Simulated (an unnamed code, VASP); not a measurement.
**Tl: VASP beside the unnamed code**

```
Tl
1.0
     3.40140    0.00000    0.00000
    -1.70070    2.94570    0.00000
     0.00000    0.00000    5.44300
Tl
2
Direct
  0.33333 0.66667 0.25000
  0.66667 0.33333 0.75000
```

Alike in both runs: task single point; functional LDA; k mesh 11 × 11 × 6; occupations gaussian, width 0.6 eV; no spin polarisation.

|  | VASP | unnamed code |
| --- | --- | --- |
| version | VASP 6.6.1 | unnamed code |
| potentials or method | VASP PAW LDA potentials, release 64 (Tl_d) | plane waves (420 eV) with PAW, scalar-relativistic |
| plane-wave cutoff (eV) | 520 | 420 |
| valence electrons in the cell | 26 | 26 |

VASP gave:

| Quantity | Value |
| --- | --- |
| pressure (GPa) | 0.3 |
| traceless stress, the component that is largest in VASP (GPa) | -0.03 |

Task: Estimate the unnamed code's values.

Result: Pressure (GPa): 0.2; traceless stress, the component that is largest in VASP (GPa): -0.05.

The unnamed code warns that its potentials were made for another functional, while VASP's fit it. LDA's correlation is that of Perdew and Zunger in VASP and of Perdew and Wang (1992) in the unnamed code.

Spin-orbit coupling is off throughout.

Time and hardware:

- unnamed code: 1.4 s of wall time on 2 threads of an Arm Neoverse V1, started by `dft run input.yaml --threads 2 --pin off --max-ram 5120MiB --backend cpu --events-out ev --progress --plain --runs-dir out`.

Each time is that of a single run on a shared host, so it is rough. A time includes anything else that the run computed. The unnamed code was a development build.
